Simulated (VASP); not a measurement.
Wanted: the native input for a VASP 6.6.1 run.

```yaml
Task: relaxation of cell and atoms
Functional: PBEsol
Potentials_or_basis: VASP PAW PBE potentials, release 64 (Mo_sv, S)
Cutoff: 600 eV
k_mesh: 10 × 10 × 10
Occupations: fermi-dirac, width 0.05 eV
Spin: no spin polarisation
Dipole_correction: no
Further_INCAR_settings: ALGO = Normal; EDIFF = 1e-06; IBRION = 2; EDIFFG = -0.01; NSW = 60; ISIF = 3
```

The structure of MoS2 lies in POSCAR:

```
MoS2
1.0
    1.5800000000      0.9122134253      6.1500000000
   -1.5800000000      0.9122134253      6.1500000000
    0.0000000000     -1.8244268506      6.1500000000
Mo S
1 2
Direct
    0.0000000000      0.0000000000      0.0000000000
    0.4170000000      0.4170000000      0.4170000000
    0.2500000000      0.2500000000      0.2500000000
```

The input as run:

INCAR

```
SYSTEM = MoS2
PREC = Accurate
ENCUT = 600
EDIFF = 1E-6
ISMEAR = -1
SIGMA = 0.05
LREAL = .False.
LASPH = .True.
NELM = 80
ALGO = Normal
ISIF = 3
LWAVE = .False.
LCHARG = .False.
GGA = PS
IBRION = 2
NSW = 60
EDIFFG = -0.01
```

KPOINTS

```
regular mesh
0
Gamma
  10 10 10
  0 0 0
```

Potentials or basis: VASP PAW PBE potentials, release 64 (Mo_sv, S).

Command:

```bash
$ cat potpaw_PBE.64/Mo_sv/POTCAR potpaw_PBE.64/S/POTCAR > POTCAR
$ mpirun -np 1 vasp_std > vasp.out
```

It gave:

```
Relaxed volume                        : 17.87 Å³/atom
Relaxed cell                          : a = 6.528 Å, b = 6.528 Å, c = 6.528 Å, α = 27.85°, β = 27.85°, γ = 27.85°
Space group after relaxing (to 0.1 Å) : R3m (No. 160)
Energy gained by relaxing             : 2.0 meV/atom
Ionic steps                           : 17
Pressure after relaxing               : 0.0 GPa
Largest force after relaxing          : 0.010 eV/Å
Band gap on the k mesh                : 1.03 eV (least direct gap 2.03 eV)
```

Caveat: the PAW data sets were made with another functional, which shifts forces and pressure a little.

Wall time 55 min on 1 thread of Intel(R) Xeon(R) Platinum 8488C (Sapphire Rapids), on a shared host, peak memory 0.54 GiB.
